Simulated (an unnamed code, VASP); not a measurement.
**SnAs2Se in VASP and in the unnamed code**

```
CELL_PARAMETERS angstrom
6.18405 0.40461 0.16651
-1.55305 6.25223 0.65114
-0.24065 -2.71031 5.45855
ATOMIC_POSITIONS crystal
Sn 0.33128 0.60382 0.93426
Sn 0.88549 0.13496 0.86403
As 0.72693 0.61375 0.43297
As 0.69156 0.20171 0.27647
As 0.33759 0.64937 0.41544
As 0.32164 0.05517 0.05339
Se 0.41698 0.05277 0.65450
Se 0.78854 0.68845 0.86894
```

Change from the starting cell: the structure that the rattled cell fell into.

Alike in both runs: functional PBE; k mesh 4 × 4 × 4; occupations gaussian, width 0.1 eV; no spin polarisation.

The unnamed code relaxed the structure, and its values are those at the end. VASP's run is a single point on that final structure, the one shown.

```csv
,VASP,unnamed code
version,VASP 6.6.1,unnamed code
potentials or method,"VASP PAW PBE potentials, release 64 (Sn_d, As, Se), cutoff 520 eV","scalar-relativistic, plane waves, PAW"
valence electrons in the cell,60,120
```

```tsv
	VASP	unnamed code	unnamed code less VASP
gap on the k mesh at the Fermi level (eV)	0.15	0.15	+0.008
least direct gap on the mesh (eV)	0.51	0.51	+0.003
pressure (GPa)	0.1	0.0	-0.11
rms of the force components (eV/Å)	0.026	0.012	-0.0141
```

VASP's potentials hold 60 valence electrons a cell and the unnamed code's 120, so a difference there can come from the potentials and not from the codes.

How long it took:

|  | VASP | unnamed code |
| --- | --- | --- |
| wall time | not given | 8.4 min |
| run on | 1 core | 1 thread |
| processor | Intel Xeon 8259CL | AMD EPYC 9R45 (Zen 5) |
| launch command | `mpirun -np 1 vasp_std > vasp.out` | `dft run input.yaml --threads 1 --pin off --max-ram 2560MiB --backend cpu --events-out ev --progress --plain --runs-dir out` |

Each run was timed once on a shared host, so it is rough. The unnamed code's time covers its whole relaxation, of 26 steps. The unnamed code was a development build. These times show the scale of the cost.
